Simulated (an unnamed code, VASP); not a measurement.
NaWF3 in VASP and in the unnamed code

```
Na W F
1.0
     4.09985    0.00000    0.00000
    -2.04993    3.55057    0.00000
     0.00000    0.00000    5.37868
Na W F
1 1 3
Direct
  0.00000 0.00000 0.50000
  0.00000 0.00000 0.00000
  0.50000 0.00000 0.50000
  0.00000 0.50000 0.50000
  0.50000 0.50000 0.50000
```

Alike in both runs: task single point; functional PBE; k mesh 6 × 6 × 4; occupations gaussian, width 0.1 eV; collinear spin.

```csv
,VASP,unnamed code
version,VASP 6.6.1,unnamed code
potentials or method,"VASP PAW PBE potentials, release 64 (Na_pv, W_sv, F)","scalar-relativistic, plane waves, PAW"
plane-wave cutoff (eV),520,420
valence electrons in the cell,42,44
```

The unnamed code gave:

* gap on the k mesh at the Fermi level (eV): none
* pressure (GPa): 17.5
* traceless stress, the component that is largest in VASP (GPa): -9.09
* net moment per atom (μB): 1.27
* size of the moment on the site where the two differ most (μB): 0.50

**Question.** Estimate VASP's values.

**Answer.** gap on the k mesh at the Fermi level (eV): none; pressure (GPa): 16.8; traceless stress, the component that is largest in VASP (GPa): -7.22; net moment per atom (μB): 0.99; size of the moment on the site where the two differ most (μB): 0.01.

The net moments are unlike, so the other rows may belong to different states. Site moments also hang on the region over which each program counts them. A gap of «none» marks a metal or a gap that the smearing closes. VASP's potentials hold 42 valence electrons a cell and the unnamed code's 44, so a difference there can come from the potentials and not from the codes. The unnamed code's warnings: no starting moments.

Spin-orbit coupling is off throughout.

How long it took:

- unnamed code: 5.7 s of wall time on 1 thread of an AMD EPYC 7B13 (Zen 3), started by `dft run input.yaml --threads 1 --pin off --max-ram 2560MiB --backend cpu --events-out ev --progress --plain --runs-dir out`.

Each time is that of a single run on a host shared with other jobs, which can slow it. A time includes anything else that the run computed. The unnamed code was a development build. These times show the scale of the cost.
